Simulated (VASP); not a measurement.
A run of VASP 6.6.1 is set up as follows.

Contents of INCAR:

```
ALGO = Normal
EDIFF = 1E-7
ENCUT = 520
ISIF = 2
ISMEAR = 0
LASPH = T
LCHARG = T
LELF = T
LREAL = F
LVHAR = T
LWAVE = F
NBANDS = 16
NELM = 60
PREC = Accurate
SIGMA = 0.05
```

Contents of KPOINTS:

```
k-points
0
Gamma
  10 10 6
```

File POSCAR:

```
Si
1.0
    0.0000000000     -2.7007989451     -2.7007989451
    0.0000000000      2.7007989451     -2.7007989451
    5.0234860379      0.0000000000      0.0000000000
Si
4
Direct
    0.5000000000      0.5000000000     -0.0183279100
    0.0000000000      0.0000000000      0.5183279100
    0.0000000000      0.5000000000      0.2500000000
    0.5000000000      0.0000000000      0.7500000000
```

Potentials or basis: VASP PAW LDA potentials, release 64 (Si).

Run with:

```console
$ cat potpaw_LDA.64/Si/POTCAR > POTCAR
$ mpirun -np 1 vasp_std > vasp.out
```

**Question.** Estimate the largest force.

**Answer.** 1.666 eV/Å.

**Question.** What does it give for the pressure?

**Answer.** 8.3 GPa.

**Question.** Predict the band gap on the k mesh.

**Answer.** 0.01 eV (least direct gap 0.13 eV).

Forces on the atoms (eV/Å):
```
Si   1.666  0.000  0.000
Si  -1.666  0.000  0.000
Si   0.000  0.000  0.000
Si   0.000  0.000  0.000
```

Caveat: the cell differs from its parent crystal (atoms displaced along a vibrational mode, the cell strained); the cell stands under pressure; forces of over 1 eV/Å act on the atoms, so gaps and moduli don't describe the material at rest. A k mesh can miss the band edges.

Run time: the LDA single point behind this (4 atoms in its input) took 38 s of wall time on one MPI rank of AMD EPYC 9R45 (Zen 5). The host was shared with other jobs.
